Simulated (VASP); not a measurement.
# BH6Br in VASP: single point with PBE

Aim: the single point of BH6Br with PBE.

All numbers are computed with VASP 6.6.1; they aren't measurements. Logs are shortened: lines on timing, memory, paths and dates and some standing lists are left out, and cuts for length are marked.

## (1) The cell of the first run

The cell holds a slab with vacuum, 16 atoms: a = 6.188 Å, b = 5.555 Å, c = 13.444 Å, α = 90.00°, β = 90.00°, γ = 90.40°.

## (2) Single point, PBE

Input file INCAR:

```
SYSTEM = BH6Br
ALGO = Normal
EDIFF = 1E-6
ENCUT = 420
GGA = PE
GGA_COMPAT = .FALSE.
ISIF = 2
ISMEAR = 0
LASPH = .TRUE.
LCHARG = .TRUE.
LELF = .TRUE.
LREAL = .FALSE.
LVHAR = .TRUE.
LWAVE = .FALSE.
NBANDS = 30
NELM = 120
NELMDL = -8
PREC = Accurate
SIGMA = 0.1
```

Input file KPOINTS:

```
k-points
0
G
  3 3 1
  0 0 0
```

Input file POSCAR:

```
BH6Br
1.0
    6.1883480000      0.0000000000      0.0000000000
   -0.0392600000      5.5548640000      0.0000000000
    0.0000000000      0.0000000000     13.4444690000
Br H B
2 12 2
Direct
    0.9986779871      0.2623261344      0.2765333462
    0.5032527336      0.7551209175      0.0676211162
    1.0744602446      0.7843327937      0.2691953100
    0.4415433461      0.2204504017      0.0557554932
    0.2781528624      0.0045264835      0.3474323158
    0.2163318316      0.9402358006      0.1257912826
    0.7249306253     -0.0460268694      0.3694891929
    0.7889347998      1.0793196737      0.1670989014
    1.0113772015      0.9955446254      0.1362435363
    0.5531340179      0.0358836868      0.3451885679
    0.1594811055      0.2362093833      0.1131314297
    0.3652869303      0.7151717846      0.3525724222
    0.8714460058      0.2823521872      0.0930322350
    0.6520653874      0.7133096328      0.3104424578
   -0.0060352410      0.1977286933      0.1452636025
    0.5161101990      0.8187854824      0.3565859685
```

Potentials or basis: VASP PAW PBE potentials, release 64 (Br, H, B).

Command:

```sh
> cat potpaw_PBE.64/Br/POTCAR potpaw_PBE.64/H/POTCAR potpaw_PBE.64/B/POTCAR > POTCAR
> mpirun -np 1 vasp_std > vasp.out
```

OUTCAR:

```text
SYSTEM = BH6Br
   EDIFF = 1E-6
   ENCUT = 420
   GGA = PE
   ISIF = 2
   ISMEAR = 0
   LASPH = .TRUE.
   LREAL = .FALSE.
   NELM = 120
   NELMDL = -8
   PREC = Accurate

 ion  position               nearest neighbor table
   1  0.999  0.262  0.277-  15 1.80
   2  0.503  0.755  0.068-
   3  0.074  0.784  0.269-
   4  0.442  0.220  0.056-
   5  0.278  0.005  0.347-
   6  0.216  0.940  0.126-
   7  0.725  0.954  0.369-  16 1.50
   8  0.789  0.079  0.167-  15 1.45
   9  0.011  0.996  0.136-  15 1.14
  10  0.553  0.036  0.345-  16 1.24
  11  0.159  0.236  0.113-  15 1.13
  12  0.365  0.715  0.353-  16 1.09
  13  0.871  0.282  0.093-  15 1.14
  14  0.652  0.713  0.310-  16 1.20
  15  0.994  0.198  0.145-  11 1.13   9 1.14  13 1.14   8 1.45   1 1.80
  16  0.516  0.819  0.357-  12 1.09  14 1.20  10 1.24   7 1.50

  Warning from LATTYP: Monoclinic adjustment (A1->A3, A2->A1, A3->A2)!
  LATTYP: Found a simple monoclinic cell.
 ALAT       =     5.5550027368
 B/A-ratio  =     2.4202452522
 C/A-ratio  =     1.1140134926
 COS(beta)  =    -0.0070675033

  Lattice vectors:

 A1 = (  -0.0392600000,   5.5548640000,   0.0000000000)
 A2 = (   0.0000000000,   0.0000000000,  13.4444690000)
 A3 = (   6.1883480000,   0.0000000000,   0.0000000000)

Analysis of symmetry for initial positions (statically):
=====================================================================
 Subroutine PRICEL returns:
 Original cell was already a primitive cell.

 Routine SETGRP: Setting up the symmetry group for a
 simple monoclinic supercell.

 Subroutine GETGRP returns: Found  1 space group operations
 (whereof  1 operations were pure point group operations)
 out of a pool of  4 trial point group operations.

The static configuration has the point symmetry C_1 .

Analysis of symmetry for dynamics (positions and initial velocities):
=====================================================================
 Subroutine PRICEL returns:
 Original cell was already a primitive cell.

 Routine SETGRP: Setting up the symmetry group for a
 simple monoclinic supercell.

 Subroutine GETGRP returns: Found  1 space group operations
 (whereof  1 operations were pure point group operations)
 out of a pool of  4 trial point group operations.

The dynamic configuration has the point symmetry C_1 .

[... 108 lines left out ...]
   EDIFFG = 0.1E-04   stopping-criterion for IOM
   NSW    =      0    number of steps for IOM
   IBRION =     -1    ionic relax: 0-MD 1-quasi-New 2-CG
   NFREE  =      0    steps in history (QN), initial steepest desc. (CG)
   ISIF   =      2    stress and relaxation
   ISYM   =      2    0-nonsym 1-usesym 2-fastsym
   POTIM  = 0.5000    time-step for ionic-motion
   TEBEG  =    0.0;   TEEND  =   0.0 temperature during run
   PSTRESS=    0.0 pullay stress
   NELECT =      32.0000    total number of electrons
   NUPDOWN=      -1.0000    fix difference up-down
   EMIN   =  10.00;   EMAX   =-10.00  energy-range for DOS
   EFERMI =   0.00;   METHOD = LEGACY
   ISMEAR =     0;   SIGMA  =   0.10  broadening in eV -4-tet -1-fermi 0-gaus
   EFERMI_NEDOS =   21; number of points for ismear=-14 and -15
   IALGO  =     38    algorithm
   IMIX   =      4    mixing-type and parameters
     AMIX     =   0.40;   BMIX     =  1.00
     AMIX_MAG =   1.60;   BMIX_MAG =  1.00
  volume/ion in A,a.u.               =      28.88       194.93
  Fermi-wavevector in a.u.,A,eV,Ry     =   0.672245  1.270359  6.148653  0.451913
  Thomas-Fermi vector in A             =   1.748307
   LORBIT       =      0    0 simple, 1 ext, 2 COOP (PROOUT), +10 PAW based schemes
   GGA     = PE    functional components
   LHFCALC =     F    Hartree Fock is set to
   AEXX    =    0.0000 exact exchange contribution
   IVDW    =     0    specifies the selected vdW correction
   LEPSILON=     F    determine dielectric tensor
   LRPA    =     F    only Hartree local field effects (RPA)
 non-spin polarized calculation
 Gauss-broadening in eV      SIGMA  =   0.10
  energy-cutoff  :      420.00
  volume of cell :      462.16
 maximum number of plane-waves:      9067
 NGX is ok and might be reduce to    42
   NGX = 21   NGY = 19   NGZ = 45

 number of electron      32.0000002 magnetization

 Free energy of the ion-electron system (eV)
  ---------------------------------------------------
  ext. energy  EPLUGINS =         0.00000000
  ---------------------------------------------------
  free energy    TOTEN  =       -43.46661433 eV

  energy without entropy =      -43.42244578  energy(sigma->0) =      -43.44453005

 E-fermi :  -3.5200     XC(G=0):  -3.8048

 val. band max:       -3.5391586509   @ k =   0.3333   0.3333   0.0000
 cond. band min:      -3.4984787751   @ k =   0.3333  -0.0000   0.0000
 fundamental gap:      0.0406798758
 Fermi energy:        -3.5200256358

 k-point     1 :       0.0000    0.0000    0.0000
  band No.  band energies     occupation
      1     -19.8863      2.00000
      2     -17.5948      2.00000
      3     -13.8552      2.00000
      4     -13.6207      2.00000
      5     -10.3899      2.00000
      6      -9.6735      2.00000
[... 144 lines left out ...]
     27       3.2336      0.00000
     28       3.3488      0.00000
 [bands above 28 left out]

------------------------ aborting loop because EDIFF is reached ----------------------------------------

  FORCE on cell =-STRESS in cart. coord.  units (eV):
  Direction    XX          YY          ZZ          XY          YZ          ZX
  --------------------------------------------------------------------------------------
  -------------------------------------------------------------------------------------
  Total       -6.7173859      2.5857935      8.8196719      1.0137033      1.2346369      1.9937031
  in kB      -23.2872962      8.9642221     30.5753334      3.5142256      4.2801405      6.9116103
  external PRESSURE =       5.4174198 kB  Pullay stress =       0.0000000 kB

 VOLUME and BASIS-vectors are now :
 -----------------------------------------------------------------------------
  energy-cutoff  :      420.00
  volume of cell :      462.16
      direct lattice vectors                 reciprocal lattice vectors
     6.188348000  0.000000000  0.000000000     0.161594015  0.001142095  0.000000000
    -0.039260000  5.554864000  0.000000000     0.000000000  0.180022409  0.000000000
     0.000000000  0.000000000 13.444469000     0.000000000  0.000000000  0.074380029

 POSITION                                       TOTAL-FORCE (eV/Angst)
 -----------------------------------------------------------------------------------
      6.16987      1.45719      3.71784        -0.022049      1.896090      5.241009
      3.08466      4.19459      0.90913        -1.381754      1.210007      0.512047
      0.42999      4.35686      3.61919         0.434357      0.337679     -0.021244
      2.72377      1.22457      0.74960        -0.145912     -0.196115      0.297587
      1.72113      0.02514      4.67104         1.067584     -0.582672     -1.659501
      1.30182      5.22288      1.69120         0.176473     -1.165962     -0.093596
[... 8 lines left out ...]
      6.14324      1.09836      1.95299        -2.524201     -0.266692     -0.493213
      3.16172      4.54824      4.79411         3.645043      1.794362     -1.147454
 -----------------------------------------------------------------------------------
    total drift:                               -0.000069     -0.000151      0.000122

  FREE ENERGIE OF THE ION-ELECTRON SYSTEM (eV)
  ---------------------------------------------------
  free  energy   TOTEN  =       -43.4666143278 eV

  energy  without entropy=      -43.4224457815  energy(sigma->0) =      -43.44453005
```

OSZICAR:

```text
N       E                     dE             d eps       ncg     rms          rms(c)
DAV:   1     0.154626103061E+03    0.15463E+03   -0.91032E+03   300   0.645E+02
DAV:   2    -0.219340871023E+02   -0.17656E+03   -0.16598E+03   420   0.148E+02
DAV:   3    -0.483963098651E+02   -0.26462E+02   -0.25897E+02   354   0.586E+01
[... 18 lines left out ...]
DAV:  22    -0.434665826399E+02   -0.65691E-04   -0.42300E-06   360   0.582E-03    0.162E-03
DAV:  23    -0.434666024761E+02   -0.19836E-04   -0.16512E-06   328   0.322E-03    0.101E-03
DAV:  24    -0.434666110787E+02   -0.86026E-05   -0.95649E-07   292   0.232E-03    0.380E-04
DAV:  25    -0.434666134438E+02   -0.23651E-05   -0.26418E-07   268   0.117E-03    0.327E-04
DAV:  26    -0.434666143278E+02   -0.88395E-06   -0.90500E-08   274   0.649E-04
   1 F= -.43466614E+02 E0= -.43444530E+02  d E =-.441685E-01
```

Wall time 2.1 min (1 thread of Intel Xeon 8481C, shared host); peak memory 0.39 GiB.

What came out:

| Quantity | Value |
| --- | --- |
| Free energy | -43.4666 eV |
| Largest force | 5.573 eV/Å |
| Band gap on the k mesh | zero (bands 16 and 17 overlap by 0.08 eV) |

Forces on the atoms (eV/Å):
```
Br  -0.022  1.896  5.241
Br  -1.382  1.210  0.512
H    0.434  0.338 -0.021
H   -0.146 -0.196  0.298
H    1.068 -0.583 -1.660
H    0.176 -1.166 -0.094
H   -1.700 -0.415  0.979
H    1.685  0.204 -1.391
H    0.475 -3.988 -0.342
H   -0.478  1.116  0.537
H    2.635  1.075 -1.921
H   -2.509 -2.030  2.209
H   -1.232  1.327 -1.286
H   -0.126 -0.316 -1.421
B   -2.524 -0.267 -0.493
B    3.645  1.794 -1.147
```

Caveat: the k points lie up to 0.38 Å⁻¹ apart; there is no dipole correction, which matters where the two faces differ.

The gap in the log of VASP goes by the Fermi energy; the results here count the filled bands.